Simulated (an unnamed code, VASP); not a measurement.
## One calculation of SiO2, two programs

The input INCAR:

```
SYSTEM = SiO2
  PREC = Accurate
  ENCUT = 520
  EDIFF = 1E-6
  ISMEAR = 0
  SIGMA = 0.05
  LREAL = .FALSE.
  LASPH = .TRUE.
  NELM = 60
  ALGO = Normal
  ISIF = 2
  LWAVE = .FALSE.
  LCHARG = .FALSE.
  GGA = PE
  NBANDS = 25
```

File KPOINTS:

```
Automatic mesh
0
G
  6 6 10
  0 0 0
```

POSCAR

```
SiO2
1.0
    4.0689508103      0.0000000000      0.0000000000
    0.0000000000      4.0689508103      0.0000000000
    0.0000000000      0.0000000000      2.9149963605
Si O
2 4
Direct
    0.5000000000      0.5000000000      0.5000000000
    0.0000000000      0.0000000000      0.0000000000
    0.6930127928      0.6930127928      0.0000000000
    0.1930127928      0.8069872072      0.5000000000
    0.3069872072      0.3069872072      0.0000000000
    0.8069872072      0.1930127928      0.5000000000
```

Input for the unnamed code:

```yaml
crystal:
  lattice:
    - [4.0689508103, 0.0, 0.0]
    - [0.0, 4.0689508103, 0.0]
    - [0.0, 0.0, 2.9149963605]
  atoms:
    - { symbol: Si, position: [0.5, 0.5, 0.5] }
    - { symbol: Si, position: [0.0, 0.0, 0.0] }
    - { symbol: O, position: [0.6930127928, 0.6930127928, 0.0] }
    - { symbol: O, position: [0.1930127928, 0.8069872072, 0.5] }
    - { symbol: O, position: [0.3069872072, 0.3069872072, 0.0] }
    - { symbol: O, position: [0.8069872072, 0.1930127928, 0.5] }
basis:
  ecutwfc: 520.0
kpoints:
  mp_grid: { grid: [6, 6, 10] }
hamiltonian:
  xc: pbe
  pseudopotentials: { kind: paw, paw: { folder: soft_1 } }
scf:
  occupations: { method: gaussian, width: 0.05 }
output:
  forces: true
  stress: true
  eigenvalues: true
```

Alike in both runs: task single point; functional PBE; k mesh 6 × 6 × 10; occupations gaussian, width 0.05 eV; no spin polarisation.

```csv
,VASP,unnamed code
version,VASP 6.6.1,unnamed code
potentials or method,"VASP PAW PBE potentials, release 64 (Si, O)","scalar-relativistic, plane waves, PAW"
plane-wave cutoff (eV),520,520
valence electrons in the cell,32,32
```

VASP gave:

- gap on the k mesh at the Fermi level (eV): 4.51
- least direct gap on the mesh (eV): 4.51
- pressure (GPa): -2.6
- traceless stress, the component that is largest in VASP (GPa): -29.97
- rms of the force components (eV/Å): 0.367

Task: Estimate the unnamed code's values.

Result: gap on the k mesh at the Fermi level (eV): 4.53; least direct gap on the mesh (eV): 4.53; pressure (GPa): -2.8; traceless stress, the component that is largest in VASP (GPa): -30.07; rms of the force components (eV/Å): 0.372.

Atom by atom the forces differ by 0.005 eV/Å (rms over components). With one functional, cell and mesh, what is left measures potentials, basis and numerics.

How long it took:

|  | unnamed code | VASP |
| --- | --- | --- |
| wall time | 4.6 s | not given |
| run on | 2 threads | 1 core |
| processor | Arm Neoverse N1 | AMD EPYC 9R45 (Zen 5) |
| launch command | `dft run input.yaml --threads 2 --pin off --max-ram 4096MiB --backend cpu --events-out ev --progress --plain --runs-dir out` | `mpirun -np 1 vasp_std > vasp.out` |

Each time is that of a single run on a shared host, so it is rough. A run may also have computed things that aren't shown. The unnamed code was a development build. These times show the scale of the cost.
